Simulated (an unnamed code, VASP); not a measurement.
# LiF in VASP and in the unnamed code

The input INCAR:

```
  PREC = Accurate
  ENCUT = 750
  EDIFF = 1E-6
  ISMEAR = -1
  SIGMA = 0.1
  LREAL = F
  LASPH = T
  NELM = 120
  ALGO = Normal
  ISIF = 2
  LWAVE = F
  LCHARG = F
  GGA = PE
  NBANDS = 12
  GGA_COMPAT = F
```

The input KPOINTS:

```
regular mesh
0
Gamma
  10 10 10
```

The input POSCAR:

```
LiF
1.0
    0.0000000000      2.2609980000      2.2609980000
    2.2609980000      0.0000000000      2.2609980000
    2.2609980000      2.2609980000      0.0000000000
Li F
1 1
Direct
    0.0000000000      0.0000000000      0.0000000000
    0.5000000000      0.5000000000      0.5000000000
```

Input for the unnamed code:

```yaml
crystal:
  lattice:
    - [0.0, 2.260998, 2.260998]
    - [2.260998, 0.0, 2.260998]
    - [2.260998, 2.260998, 0.0]
  atoms:
    - { symbol: Li, position: [0.0, 0.0, 0.0] }
    - { symbol: F, position: [0.5, 0.5, 0.5] }
  symmetry: { tolerance: 0.0003 }
kpoints:
  mp_grid: { grid: [10, 10, 10], shift: [0, 0, 0] }
  band_path:
    path:
      - [0.0, 0.0, 0.0]
      - [0.5, 0.0, 0.5]
      - [0.625, 0.25, 0.625]
      - [0.375, 0.375, 0.75]
      - [0.0, 0.0, 0.0]
      - [0.5, 0.5, 0.5]
      - [0.5, 0.25, 0.75]
      - [0.5, 0.0, 0.5]
    npoints: 8
magnetization:
  spin_polarized: false
scf:
  occupations: { method: fermi_dirac }
  lower_state_search: "off"
  max_iter: 200
hamiltonian:
  pseudopotentials: { kind: paw }
  xc: pbe
basis:
  ecutwfc: 420
  fft_grid_basis: typed
output:
  forces: true
  stress: true
  eigenvalues: true
  bader: true
  populations: true
  elf: true
  write_potential: true
  volumetric_format: npy
  dos:
    e_range: [-12, 8]
    de: 0.05
    projected: { site_lists: { F: [F], Li: [Li] } }
checkpoint:
  read: saved_state
```

Alike in both runs: task single point; functional PBE; k mesh 10 × 10 × 10; no spin polarisation.

|  | VASP | unnamed code |
| --- | --- | --- |
| version | VASP 6.6.1 | unnamed code |
| potentials or method | VASP PAW PBE potentials, release 64 (Li_sv, F) | PAW plane waves |
| plane-wave cutoff (eV) | 750 | 420 |
| occupations | fermi-dirac, width 0.1 eV | fermi-dirac |
| valence electrons in the cell | 10 | 10 |

|  | VASP | unnamed code | unnamed code less VASP |
| --- | --- | --- | --- |
| gap on the k mesh at the Fermi level (eV) | 6.59 | 6.59 | +0.001 |
| pressure (GPa) | -11.5 | -11.1 | +0.43 |
